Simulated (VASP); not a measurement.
# ZrOs (R-3m) in VASP: notebook, part 2 of 2

VASP 6.6.1.

## Step 4: Electric field gradients, LDA (equal xy, yz and zx shear strains of +1 %)

Contents of INCAR:

```
  PREC = Accurate
  ENCUT = 520
  EDIFF = 1E-8
  ISMEAR = -1
  SIGMA = 0.03
  LREAL = False
  LASPH = True
  NELM = 80
  ALGO = Normal
  ISIF = 2
  LWAVE = False
  LCHARG = False
  LEFG = True
  NBANDS = 17
```

Contents of KPOINTS:

```
regular mesh
0
Gamma
  13 13 13
```

Contents of POSCAR:

```
ZrOs
1.0
    3.2630000000      0.0163150000      0.0163150000
    0.0163150000      3.2630000000      0.0163150000
    0.0163150000      0.0163150000      3.2630000000
Zr Os
1 1
Direct
    0.5000000000      0.5000000000      0.5000000000
    0.0000000000      0.0000000000      0.0000000000
```

Potentials or basis: VASP PAW LDA potentials, release 64 (Zr_sv, Os).

Launch:

```bash
cat potpaw_LDA.64/Zr_sv/POTCAR potpaw_LDA.64/Os/POTCAR > POTCAR
mpirun -np 1 vasp_std > vasp.out
```

OUTCAR:

```text
PREC = Accurate
   ENCUT = 520
   EDIFF = 1E-8
   ISMEAR = -1
   LREAL = False
   LASPH = True
   NELM = 80
   ISIF = 2

 ion  position               nearest neighbor table
   1  0.500  0.500  0.500-   2 2.82   2 2.82   2 2.82   2 2.82   2 2.82   2 2.82   2 2.85   2 2.85

   2  0.000  0.000  0.000-   1 2.82   1 2.82   1 2.82   1 2.82   1 2.82   1 2.82   1 2.85   1 2.85

  LATTYP: Found a trigonal (rhomboedric) cell.
 ALAT       =     3.2630815740
 COS(alpha) =     0.0100244988

  Lattice vectors:

 A1 = (   3.2630000000,   0.0163150000,   0.0163150000)
 A2 = (   0.0163150000,   3.2630000000,   0.0163150000)
 A3 = (   0.0163150000,   0.0163150000,   3.2630000000)

Analysis of symmetry for initial positions (statically):
=====================================================================
 Subroutine PRICEL returns:
 Original cell was already a primitive cell.

 Routine SETGRP: Setting up the symmetry group for a
 trigonal (rhombohedral) supercell.

 Subroutine GETGRP returns: Found 12 space group operations
 (whereof 12 operations were pure point group operations)
 out of a pool of 12 trial point group operations.

The static configuration has the point symmetry D_3d.

Analysis of symmetry for dynamics (positions and initial velocities):
=====================================================================
 Subroutine PRICEL returns:
 Original cell was already a primitive cell.

 Routine SETGRP: Setting up the symmetry group for a
 trigonal (rhombohedral) supercell.

 Subroutine GETGRP returns: Found 12 space group operations
 (whereof 12 operations were pure point group operations)
 out of a pool of 12 trial point group operations.

The dynamic configuration has the point symmetry D_3d.

 Subroutine INISYM returns: Found 12 space group operations
 (whereof 12 operations are pure point group operations),
 and found     1 'primitive' translations

----------------------------------------------------------------------------------------

                                     Primitive cell

  volume of cell :      34.7391

  direct lattice vectors                    reciprocal lattice vectors
     3.263000000  0.016315000  0.016315000     0.306481690 -0.001524785 -0.001524785
     0.016315000  3.263000000  0.016315000    -0.001524785  0.306481690 -0.001524785
     0.016315000  0.016315000  3.263000000    -0.001524785 -0.001524785  0.306481690

  length of vectors
     3.263081574  3.263081574  3.263081574     0.306489276  0.306489276  0.306489276

  position of ions in fractional coordinates (direct lattice)
     0.500000000  0.500000000  0.500000000
     0.000000000  0.000000000  0.000000000

  ion indices of the primitive-cell ions
   primitive index   ion index
                 1           1
                 2           2

----------------------------------------------------------------------------------------

 KPOINTS: regular mesh

Automatic generation of k-mesh.
 Grid dimensions read from file:
 generate k-points for:   13   13   13

 Generating k-lattice:

[... 63 lines left out ...]
   EDIFFG = 0.1E-06   stopping-criterion for IOM
   NSW    =      0    number of steps for IOM
   IBRION =     -1    ionic relax: 0-MD 1-quasi-New 2-CG
   NFREE  =      0    steps in history (QN), initial steepest desc. (CG)
   ISIF   =      2    stress and relaxation
   ISYM   =      2    0-nonsym 1-usesym 2-fastsym
   POTIM  = 0.5000    time-step for ionic-motion
   TEBEG  =    0.0;   TEEND  =   0.0 temperature during run
   PSTRESS=    0.0 pullay stress
   NELECT =      20.0000    total number of electrons
   NUPDOWN=      -1.0000    fix difference up-down
   EMIN   =  10.00;   EMAX   =-10.00  energy-range for DOS
   EFERMI =   0.00;   METHOD = LEGACY
   ISMEAR =    -1;   SIGMA  =   0.03  broadening in eV -4-tet -1-fermi 0-gaus
   EFERMI_NEDOS =   21; number of points for ismear=-14 and -15
   IALGO  =     38    algorithm
   IMIX   =      4    mixing-type and parameters
     AMIX     =   0.40;   BMIX     =  1.00
     AMIX_MAG =   1.60;   BMIX_MAG =  1.00
  volume/ion in A,a.u.               =      17.37       117.22
  Fermi-wavevector in a.u.,A,eV,Ry     =   1.361900  2.573618 25.235703  1.854772
  Thomas-Fermi vector in A             =   2.488436
   LORBIT       =      0    0 simple, 1 ext, 2 COOP (PROOUT), +10 PAW based schemes
   GGA     = CA    functional components
   LHFCALC =     F    Hartree Fock is set to
   AEXX    =    0.0000 exact exchange contribution
   IVDW    =     0    specifies the selected vdW correction
   LEPSILON=     F    determine dielectric tensor
   LRPA    =     F    only Hartree local field effects (RPA)
 non-spin polarized calculation
  energy-cutoff  :      520.00
  volume of cell :       34.74
 maximum number of plane-waves:       952
   NGX = 13   NGY = 13   NGZ = 13

 number of electron      20.0000000 magnetization

 Free energy of the ion-electron system (eV)
  ---------------------------------------------------
  ext. energy  EPLUGINS =         0.00000000
  ---------------------------------------------------
  free energy    TOTEN  =       -23.04357655 eV

  energy without entropy =      -23.04129528  energy(sigma->0) =      -23.04243592

 E-fermi :   9.7010     XC(G=0): -12.8299

 val. band max:        9.6853938629   @ k =  -0.3846   0.4615   0.0769
 cond. band min:       9.7301458249   @ k =  -0.4615   0.4615   0.0769
 fundamental gap:      0.0447519620
 Fermi energy:         9.7009593188

 k-point     1 :       0.0000    0.0000    0.0000
  band No.  band energies     occupation
      1     -38.8034      2.00000
      2     -16.8139      2.00000
      3     -16.8139      2.00000
      4     -16.8031      2.00000
      5       1.7641      2.00000
      6       4.4955      2.00000
[... 457 lines left out ...]
      4     -16.7781      2.00000
      5       4.8748      2.00000
      6       5.8498      2.00000
[... 9 lines left out ...]
     16      15.3177      0.00000
     17      22.4768      0.00000

 [... further k-points ...]
[... 5 lines left out ...]
  --------------------------------------------------------------------------------------
  -------------------------------------------------------------------------------------
  Total       -1.5412229     -1.5412229     -1.5412229     -0.1725372     -0.1725372     -0.1725372
  in kB      -71.0816134    -71.0816134    -71.0816134     -7.9574605     -7.9574605     -7.9574605
  external PRESSURE =     -71.0816134 kB  Pullay stress =       0.0000000 kB

 VOLUME and BASIS-vectors are now :
 -----------------------------------------------------------------------------
  energy-cutoff  :      520.00
  volume of cell :       34.74
      direct lattice vectors                 reciprocal lattice vectors
     3.263000000  0.016315000  0.016315000     0.306481690 -0.001524785 -0.001524785
     0.016315000  3.263000000  0.016315000    -0.001524785  0.306481690 -0.001524785
     0.016315000  0.016315000  3.263000000    -0.001524785 -0.001524785  0.306481690

 POSITION                                       TOTAL-FORCE (eV/Angst)
 -----------------------------------------------------------------------------------
      1.64782      1.64782      1.64782        -0.000000      0.000000      0.000000
      0.00000      0.00000      0.00000         0.000000     -0.000000      0.000000
 -----------------------------------------------------------------------------------
    total drift:                                0.000000     -0.000000     -0.000000

  FREE ENERGIE OF THE ION-ELECTRON SYSTEM (eV)
  ---------------------------------------------------
  free  energy   TOTEN  =       -23.0435765502 eV

  energy  without entropy=      -23.0412952804  energy(sigma->0) =      -23.04243592

 Electric field gradients (V/A^2)
---------------------------------------------------------------------
 ion       V_xx      V_yy      V_zz      V_xy      V_xz      V_yz
---------------------------------------------------------------------
   1      -0.000    -0.000     0.000     1.196     1.196     1.196
   2       0.000     0.000     0.000    -3.272    -3.272    -3.272
---------------------------------------------------------------------

 Electric field gradients after diagonalization (V/A^2)
 (convention: |V_zz| > |V_xx| > |V_yy|)
----------------------------------------------------------------------
 ion       V_xx      V_yy      V_zz     asymmetry (V_yy - V_xx)/ V_zz
----------------------------------------------------------------------
   1      -1.196    -1.196     2.391       0.000
   2       3.272     3.272    -6.544       0.000
----------------------------------------------------------------------

           NMR quadrupolar parameters

 Cq : quadrupolar parameter    Cq=e*Q*V_zz/h
 eta: asymmetry parameters     (V_yy - V_xx)/ V_zz
 Q  : nuclear electric quadrupole moment in mb (millibarn)
----------------------------------------------------------------------
 ion       Cq(MHz)       eta       Q (mb)
----------------------------------------------------------------------
   1       0.006       0.000       1.000
   2      -0.016       0.000       1.000
----------------------------------------------------------------------
```

OSZICAR:

```text
N       E                     dE             d eps       ncg     rms          rms(c)
DAV:   1     0.145688571429E+03    0.14569E+03   -0.10612E+04  8262   0.115E+03
DAV:   2    -0.149930966519E+02   -0.16068E+03   -0.15345E+03  8902   0.346E+02
DAV:   3    -0.238092454154E+02   -0.88161E+01   -0.86880E+01 12814   0.671E+01
DAV:   4    -0.241042086294E+02   -0.29496E+00   -0.29429E+00  9445   0.856E+00
DAV:   5    -0.241118975746E+02   -0.76889E-02   -0.76867E-02 11422   0.125E+00    0.219E+01
DAV:   6    -0.232726924855E+02    0.83921E+00   -0.11446E+00  8399   0.792E+00    0.889E+00
DAV:   7    -0.230821159921E+02    0.19058E+00   -0.68525E-01  9874   0.576E+00    0.262E+00
DAV:   8    -0.230454284697E+02    0.36688E-01   -0.17060E-01 10585   0.276E+00    0.832E-01
DAV:   9    -0.230435114423E+02    0.19170E-02   -0.13088E-02  9208   0.103E+00    0.820E-02
DAV:  10    -0.230435688959E+02   -0.57454E-04   -0.25691E-04 10614   0.132E-01    0.354E-02
DAV:  11    -0.230435763676E+02   -0.74718E-05   -0.26252E-05 11250   0.346E-02    0.101E-02
DAV:  12    -0.230435766206E+02   -0.25300E-06   -0.94521E-07  9717   0.758E-03    0.402E-03
DAV:  13    -0.230435765496E+02    0.71034E-07   -0.79069E-08  9234   0.299E-03    0.645E-04
DAV:  14    -0.230435765502E+02   -0.59799E-09   -0.38332E-09  5057   0.487E-04
   1 F= -.23043577E+02 E0= -.23042436E+02  d E =-.228127E-02
```

Run time: 53 s. Hardware: 1 thread of Intel Xeon 8481C, shared host; peak memory 0.25 GiB.

What came out:

- Free energy: -23.0436 eV
- Pressure: -7.1 GPa
- Band gap on the k mesh: zero (bands 10 and 11 overlap by 1.03 eV)
- Largest electric field gradient by atom: Zr +2.4; Os -6.5 V/Å²

Levels at points of the mesh, in eV from the Fermi level:
```csv
k point,band 6,band 7,band 8,band 9,band 10,band 11,band 12,band 13,band 14,band 15
"(0.00, 0.00, 0.00)",-5.21,-5.21,-1.68,-1.68,-1.49,2.08,2.08,5.01,5.24,5.24
```

Electric field gradients, principal values (V/Å²):
| atom | least | middle | greatest (by size) |
| --- | --- | --- | --- |
| 1 Zr | -1.196 | -1.196 | 2.391 |
| 2 Os | 3.272 | 3.272 | -6.544 |

Caveat: the cell differs from its parent crystal (equal xy, yz and zx shear strains of +1 %); the cell stands under tension; without QUAD_EFG the Cq values of the log hold for a quadrupole moment of 1 mb, not for the nuclei; spin-orbit coupling is left out, which moves the levels of the heavy elements.

## Step 5: The runs side by side

```csv
cell,gap on the mesh (eV),pressure (GPa)
"a = 3.263 Å, angles 91.1°, 2 atoms",none,-6.9
"a = 3.263 Å, angles 90.6°, 2 atoms",none,-7.1
"a = 3.263 Å, angles 89.4°, 2 atoms",none,-7.1
```

Alike in all rows: task electric field gradients; level LDA; potentials or basis VASP PAW LDA potentials, release 64 (Zr_sv, Os); no spin polarisation; k mesh 13 × 13 × 13; cutoff (eV) 520; smearing fermi-dirac 0.03 eV.

Caveats: the cell stands under tension; spin-orbit coupling is left out, which moves the levels of the heavy elements.

Absolute energies hang on the potentials; compare differences alone.

The gap in the log of VASP goes by the Fermi energy; the results here count the filled bands.